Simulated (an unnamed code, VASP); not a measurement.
## One calculation of Ta5C, two programs

```
Ta C
1.0
     3.10526    0.00000    0.00000
    -1.55263    2.68923    0.00000
     0.00000    0.00000   15.23872
Ta C
5 1
Cartesian
  0.0000 1.7928 0.1344
  0.0000 0.0000 2.6170
  0.0000 1.7928 5.0876
  0.0000 0.0000 7.5491
  0.0000 1.7928 10.0156
  0.0000 0.0000 12.6931
```

Change from the starting cell: species swapped into the TmMg5 type (P3m1, No. 156).

Alike in both runs: task single point; functional PBE; k mesh 6 × 6 × 1; occupations gaussian, width 0.1 eV; no spin polarisation.

|  | VASP | unnamed code |
| --- | --- | --- |
| version | VASP 6.6.1 | unnamed code |
| potentials or method | VASP PAW PBE potentials, release 64 (Ta_pv, C) | scalar-relativistic, plane waves, PAW |
| plane-wave cutoff (eV) | 520 | 420 |
| valence electrons in the cell | 59 | 69 |

|  | VASP | unnamed code | unnamed code less VASP |
| --- | --- | --- | --- |
| gap on the k mesh at the Fermi level (eV) | none | none | - |
| pressure (GPa) | -20.6 | -20.6 | +0.04 |
| traceless stress, the component that is largest in VASP (GPa) | 0.14 | 0.13 | -0.010 |
| rms of the force components (eV/Å) | 0.520 | 0.524 | +0.0033 |

Atom by atom the forces differ by 0.004 eV/Å (rms over components). A gap of «none» marks a metal or a gap that the smearing closes. With one functional, cell and mesh, what is left measures potentials, basis and numerics. VASP's potentials hold 59 valence electrons a cell and the unnamed code's 69, so a difference there can come from the potentials and not from the codes.

The k mesh is coarse, so the values compare programs but aren't converged. Neither program's run includes spin-orbit coupling.

Time and hardware:

|  | VASP | unnamed code |
| --- | --- | --- |
| wall time | not given | 6.3 s |
| run on | 1 core | 1 thread |
| processor | Intel Xeon Platinum 8488C (Sapphire Rapids) | Intel Xeon at 2.5 GHz (Skylake/Cascade Lake) |
| launch command | `mpirun -np 1 vasp_std > vasp.out` | `dft run input.yaml --threads 1 --pin off --max-ram 2560MiB --backend cpu --events-out ev --progress --plain --runs-dir out` |

Each time is that of a single run on a shared host, so it is rough. A run may also have computed things that aren't shown. The unnamed code was a development build.
